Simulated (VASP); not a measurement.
# Si in VASP: single point with PBE

Aim: the single point of Si with PBE.

Program: VASP 6.6.1. These are calculated values, not measurements. Logs are shortened: lines on timing, memory, paths and dates and some standing lists are left out, and cuts for length are marked.

**1. The cell of the first run**

The cell holds a sublattice, 4 atoms: a = 7.956 Å, b = 7.956 Å, c = 4.459 Å, α = 90.00°, β = 90.00°, γ = 90.00°.

**2. Single point, PBE, collinear spin**

Input file INCAR:

```
ALGO     = Normal         # electronic algorithm
EDIFF    = 1E-6           # SCF threshold, eV
ENCUT    = 400            # plane-wave cutoff, eV
GGA      = PE             # functional
GGA_COMPAT= False        
ISIF     = 2              # what is computed and relaxed
ISMEAR   = 0              # smearing method
ISPIN    = 2              # spin polarisation
LASPH    = True           # aspherical terms in the spheres
LCHARG   = False          # write CHGCAR
LORBIT   = 11             # projections on sites
LREAL    = False          # projectors in reciprocal space
LWAVE    = False          # write WAVECAR
MAGMOM   = 1 1 1 1        # initial moments
NBANDS   = 20             # bands
NELM     = 200            # most SCF steps
PREC     = Accurate       # precision mode
SIGMA    = 0.1            # smearing width, eV
```

Input file KPOINTS:

```
k-points
0
Gamma
  4 4 8
```

Input file POSCAR:

```
Si
1.0
    7.9560333300      0.0000000000      0.0000000000
    0.0000000000      7.9560333300      0.0000000000
    0.0000000000      0.0000000000      4.4590341200
Si
4
Direct
    0.1090464300      0.6090464300      0.0000000000
    0.3909535700      0.1090464300      0.0000000000
    0.6090464300      0.8909535700      0.0000000000
    0.8909535700      0.3909535700      0.0000000000
```

Potentials or basis: VASP PAW PBE potentials, release 64 (Si).

Command:

```
> cat potpaw_PBE.64/Si/POTCAR > POTCAR
> mpirun -np 1 vasp_std > vasp.out
```

OUTCAR:

```text
EDIFF = 1E-6
   ENCUT = 400
   GGA = PE
   ISIF = 2
   ISMEAR = 0
   ISPIN = 2
   LASPH = True
   LORBIT = 11
   LREAL = False
   NELM = 200
   PREC = Accurate

 ion  position               nearest neighbor table
   1  0.109  0.609  0.000-   4 2.45
   2  0.391  0.109  0.000-   3 2.45
   3  0.609  0.891  0.000-   2 2.45
   4  0.891  0.391  0.000-   1 2.45

  LATTYP: Found a simple tetragonal cell.
 ALAT       =     7.9560333300
 C/A-ratio  =     0.5604594570

  Lattice vectors:

 A1 = (   7.9560333300,   0.0000000000,   0.0000000000)
 A2 = (   0.0000000000,   7.9560333300,   0.0000000000)
 A3 = (   0.0000000000,   0.0000000000,   4.4590341200)

Analysis of symmetry for initial positions (statically):
=====================================================================
 Subroutine PRICEL returns:
 Original cell was already a primitive cell.

 Routine SETGRP: Setting up the symmetry group for a
 simple tetragonal supercell.

 Subroutine GETGRP returns: Found 16 space group operations
 (whereof  8 operations were pure point group operations)
 out of a pool of 16 trial point group operations.

The static configuration has the point symmetry C_4h.
 The point group associated with its full space group is D_4h.

Analysis of symmetry for dynamics (positions and initial velocities):
=====================================================================
 Subroutine PRICEL returns:
 Original cell was already a primitive cell.

 Routine SETGRP: Setting up the symmetry group for a
 simple tetragonal supercell.

 Subroutine GETGRP returns: Found 16 space group operations
 (whereof  8 operations were pure point group operations)
 out of a pool of 16 trial point group operations.

The dynamic configuration has the point symmetry C_4h.
 The point group associated with its full space group is D_4h.

Analysis of structural, dynamic, and magnetic symmetry:
=====================================================================
 Subroutine PRICEL returns:
 Original cell was already a primitive cell.

 Routine SETGRP: Setting up the symmetry group for a
 simple tetragonal supercell.

 Subroutine GETGRP returns: Found 16 space group operations
 (whereof  8 operations were pure point group operations)
 out of a pool of 16 trial point group operations.

The overall configuration has the point symmetry C_4h.
 The point group associated with its full space group is D_4h.

 Subroutine INISYM returns: Found 16 space group operations
 (whereof  8 operations are pure point group operations),
 and found     1 'primitive' translations

----------------------------------------------------------------------------------------

                                     Primitive cell

  volume of cell :     282.2500

  direct lattice vectors                    reciprocal lattice vectors
     7.956033330  0.000000000  0.000000000     0.125690776  0.000000000  0.000000000
     0.000000000  7.956033330  0.000000000     0.000000000  0.125690776  0.000000000
     0.000000000  0.000000000  4.459034120     0.000000000  0.000000000  0.224263814

  length of vectors
     7.956033330  7.956033330  4.459034120     0.125690776  0.125690776  0.224263814

  position of ions in fractional coordinates (direct lattice)
     0.109046430  0.609046430  0.000000000
     0.390953570  0.109046430  0.000000000
     0.609046430  0.890953570  0.000000000
     0.890953570  0.390953570  0.000000000

  ion indices of the primitive-cell ions
   primitive index   ion index
                 1           1
                 2           2
                 3           3
                 4           4

----------------------------------------------------------------------------------------

 KPOINTS: k-points

Automatic generation of k-mesh.
 Grid dimensions read from file:
 generate k-points for:    4    4    8

 Generating k-lattice:

  Cartesian coordinates                     Fractional coordinates (reciprocal lattice)
     0.031422694  0.000000000  0.000000000     0.250000000  0.000000000  0.000000000
     0.000000000  0.031422694  0.000000000     0.000000000  0.250000000  0.000000000
     0.000000000  0.000000000  0.028032977     0.000000000  0.000000000  0.125000000

  Length of vectors
     0.031422694  0.031422694  0.028032977

  Shift w.r.t. Gamma in fractional coordinates (k-lattice)
     0.000000000  0.000000000  0.000000000

 Subroutine IBZKPT returns following result:
 ===========================================

 Found     30 irreducible k-points:

 Following reciprocal coordinates:
            Coordinates               Weight
  0.000000  0.000000  0.000000      1.000000
  0.250000  0.000000  0.000000      4.000000
  0.500000  0.000000  0.000000      2.000000
  0.250000  0.250000  0.000000      4.000000
  0.500000  0.250000  0.000000      4.000000
  0.500000  0.500000  0.000000      1.000000
[... 16 lines left out ...]
  0.500000  0.250000  0.375000      8.000000
  0.500000  0.500000  0.375000      2.000000
 [... further k-points ...]
   k-points           NKPTS =     30   k-points in BZ     NKDIM =     30   number of bands    NBANDS=     20
   number of dos      NEDOS =    301   number of ions     NIONS =      4
   total plane-waves  NPLWV =  87480
   dimension x,y,z NGX =    54 NGY =   54 NGZ =   30
   dimension x,y,z NGXF=   108 NGYF=  108 NGZF=   60
   ions per type =               4
   NGX,Y,Z   is equivalent  to a cutoff of  11.28, 11.28, 11.18 a.u.
   NGXF,Y,Z  is equivalent  to a cutoff of  22.57, 22.57, 22.37 a.u.
 SYSTEM =  unknown system
   PREC   = accura    normal or accurate (medium, high low for compatibility)
   ISTART =      0    job   : 0-new  1-cont  2-samecut
   ICHARG =      2    charge: 1-file 2-atom 10-const
   ISPIN  =      2    spin polarized calculation?
   LNONCOLLINEAR =      F non collinear calculations
   LSORBIT =      F    spin-orbit coupling
   LASPH  =      T    aspherical Exc in radial PAW
   ENCUT  =  400.0 eV  29.40 Ry    5.42 a.u.  12.97 12.97  7.27*2*pi/ulx,y,z
   NELM   =    200;   NELMIN=  2; NELMDL= -5     # of ELM steps
   EDIFF  = 0.1E-05   stopping-criterion for ELM
   LREAL  =      F    real-space projection
   EDIFFG = 0.1E-04   stopping-criterion for IOM
   NSW    =      0    number of steps for IOM
   IBRION =     -1    ionic relax: 0-MD 1-quasi-New 2-CG
   NFREE  =      0    steps in history (QN), initial steepest desc. (CG)
   ISIF   =      2    stress and relaxation
   ISYM   =      2    0-nonsym 1-usesym 2-fastsym
   POTIM  = 0.5000    time-step for ionic-motion
   TEBEG  =    0.0;   TEEND  =   0.0 temperature during run
   PSTRESS=    0.0 pullay stress
   NELECT =      16.0000    total number of electrons
   NUPDOWN=      -1.0000    fix difference up-down
   EMIN   =  10.00;   EMAX   =-10.00  energy-range for DOS
   EFERMI =   0.00;   METHOD = LEGACY
   ISMEAR =     0;   SIGMA  =   0.10  broadening in eV -4-tet -1-fermi 0-gaus
   EFERMI_NEDOS =   21; number of points for ismear=-14 and -15
   IALGO  =     38    algorithm
   IMIX   =      4    mixing-type and parameters
     AMIX     =   0.40;   BMIX     =  1.00
     AMIX_MAG =   1.60;   BMIX_MAG =  1.00
  volume/ion in A,a.u.               =      70.56       476.18
  Fermi-wavevector in a.u.,A,eV,Ry     =   0.628883  1.188417  5.381028  0.395494
  Thomas-Fermi vector in A             =   1.690982
   LORBIT       =     11    0 simple, 1 ext, 2 COOP (PROOUT), +10 PAW based schemes
   GGA     = PE    functional components
   LHFCALC =     F    Hartree Fock is set to
   AEXX    =    0.0000 exact exchange contribution
   IVDW    =     0    specifies the selected vdW correction
   LEPSILON=     F    determine dielectric tensor
   LRPA    =     F    only Hartree local field effects (RPA)
 spin polarized calculation
 Gauss-broadening in eV      SIGMA  =   0.10
  energy-cutoff  :      400.00
  volume of cell :      282.25
 maximum number of plane-waves:      5168
 NGX is ok and might be reduce to    54
   NGX = 25   NGY = 25   NGZ = 15

 number of electron      15.9999998 magnetization       1.3444450

 Free energy of the ion-electron system (eV)
  ---------------------------------------------------
  ext. energy  EPLUGINS =         0.00000000
  ---------------------------------------------------
  free energy    TOTEN  =       -11.00767577 eV

  energy without entropy =      -10.97661424  energy(sigma->0) =      -10.99214500

 E-fermi :  -1.6801     XC(G=0):  -5.1339

 val. band max:       -1.6838508756   @ k =   0.2500   0.2500   0.0000
 cond. band min:      -1.6798800554   @ k =   0.2500   0.0000   0.5000
 fundamental gap:      0.0039708203
 Fermi energy:        -1.6801093774

 spin component 1

 k-point     1 :       0.0000    0.0000    0.0000
  band No.  band energies     occupation
      1      -9.5782      1.00000
      2      -9.3567      1.00000
      3      -6.6111      1.00000
      4      -6.6111      1.00000
      5      -2.4303      1.00000
      6      -2.3446      1.00000
[... 12 lines left out ...]
     19       4.0653      0.00000
     20       4.7799      0.00000

 k-point     2 :       0.2500    0.0000    0.0000
  band No.  band energies     occupation
      1      -9.5472      1.00000
      2      -9.3907      1.00000
      3      -6.6088      1.00000
      4      -6.6085      1.00000
      5      -2.7561      1.00000
      6      -2.7171      1.00000
[... 12 lines left out ...]
     19       4.2952      0.00000
     20       4.9092      0.00000
[... 465 lines left out ...]
      3      -6.4060      1.00000
      4      -6.4060      1.00000
      5      -2.5350      1.00000
      6      -2.5350      1.00000
[... 12 lines left out ...]
     19       4.6611      0.00000
     20       4.6611      0.00000

 k-point    24 :       0.5000    0.5000    0.3750
  band No.  band energies     occupation
      1      -9.2875      1.00000
      2      -9.2875      1.00000
      3      -6.4194      1.00000
      4      -6.4194      1.00000
      5      -2.4836      1.00000
      6      -2.4836      1.00000
[... 12 lines left out ...]
     19       4.5589      0.00000
     20       4.5626      0.00000

 [... further k-points ...]

 spin component 2

 k-point     1 :       0.0000    0.0000    0.0000
  band No.  band energies     occupation
      1      -9.2653      1.00000
      2      -9.0425      1.00000
      3      -6.3455      1.00000
      4      -6.3455      1.00000
      5      -2.2846      1.00000
      6      -2.2012      1.00000
[... 12 lines left out ...]
     19       4.2357      0.00000
     20       5.0849      0.00000

 k-point     2 :       0.2500    0.0000    0.0000
  band No.  band energies     occupation
      1      -9.2341      1.00000
      2      -9.0766      1.00000
      3      -6.3434      1.00000
      4      -6.3431      1.00000
      5      -2.4636      1.00000
      6      -2.4109      1.00000
[... 12 lines left out ...]
     19       4.4898      0.00000
     20       5.1663      0.00000
[... 465 lines left out ...]
      3      -6.1274      1.00000
      4      -6.1274      1.00000
      5      -2.3762      1.00000
      6      -2.3762      1.00000
[... 12 lines left out ...]
     19       4.8822      0.00000
     20       4.8822      0.00000

 k-point    24 :       0.5000    0.5000    0.3750
  band No.  band energies     occupation
      1      -8.9621      1.00000
      2      -8.9621      1.00000
      3      -6.1404      1.00000
      4      -6.1404      1.00000
      5      -2.3582      1.00000
      6      -2.3582      1.00000
[... 12 lines left out ...]
     19       4.6662      0.00000
     20       4.6662      0.00000

 [... further k-points ...]

------------------------ aborting loop because EDIFF is reached ----------------------------------------

  FORCE on cell =-STRESS in cart. coord.  units (eV):
  Direction    XX          YY          ZZ          XY          YZ          ZX
  --------------------------------------------------------------------------------------
  -------------------------------------------------------------------------------------
  Total       -5.9841249     -5.9841249     -4.0343144      0.0000000      0.0000000      0.0000000
  in kB      -33.9685689    -33.9685689    -22.9005727      0.0000000      0.0000000      0.0000000
  external PRESSURE =     -30.2792368 kB  Pullay stress =       0.0000000 kB

 VOLUME and BASIS-vectors are now :
 -----------------------------------------------------------------------------
  energy-cutoff  :      400.00
  volume of cell :      282.25
      direct lattice vectors                 reciprocal lattice vectors
     7.956033330  0.000000000  0.000000000     0.125690776  0.000000000  0.000000000
     0.000000000  7.956033330  0.000000000     0.000000000  0.125690776  0.000000000
     0.000000000  0.000000000  4.459034120     0.000000000  0.000000000  0.224263814

 POSITION                                       TOTAL-FORCE (eV/Angst)
 -----------------------------------------------------------------------------------
      0.86758      4.84559      0.00000        -1.031175     -1.031175     -0.000000
      3.11044      0.86758      0.00000         1.031175     -1.031175     -0.000000
      4.84559      7.08846      0.00000        -1.031175      1.031175      0.000000
      7.08846      3.11044      0.00000         1.031175      1.031175      0.000000
 -----------------------------------------------------------------------------------
    total drift:                               -0.000000      0.000000     -0.000000

  FREE ENERGIE OF THE ION-ELECTRON SYSTEM (eV)
  ---------------------------------------------------
  free  energy   TOTEN  =       -11.0076757697 eV

  energy  without entropy=      -10.9766142363  energy(sigma->0) =      -10.99214500

 total charge

# of ion       s       p       d       tot
------------------------------------------
    1        0.920   0.590   0.000   1.510
    2        0.920   0.590   0.000   1.510
    3        0.920   0.590   0.000   1.510
    4        0.920   0.590   0.000   1.510
--------------------------------------------------
tot          3.679   2.360   0.000   6.039

 magnetization (x)

# of ion       s       p       d       tot
------------------------------------------
    1        0.006   0.095   0.000   0.101
    2        0.006   0.095   0.000   0.101
    3        0.006   0.095   0.000   0.101
    4        0.006   0.095   0.000   0.101
--------------------------------------------------
tot          0.024   0.379   0.000   0.403
```

Run time: 6.7 min. Hardware: 1 thread of Oxide Virtual Turin-like, shared host; peak memory 0.38 GiB.

What came out:

| Item | Value |
| --- | --- |
| Free energy | -11.0077 eV |
| Pressure | -3.0 GPa |
| Largest force | 1.458 eV/Å |
| Net moment | 1.34 μB per cell |
| Site moments | Si +0.10 μB |
| Valence electrons inside the program's atomic spheres | Si 1.51 |

Forces on the atoms (eV/Å):
```
Si  -1.031 -1.031  0.000
Si   1.031 -1.031  0.000
Si  -1.031  1.031  0.000
Si   1.031  1.031  0.000
```
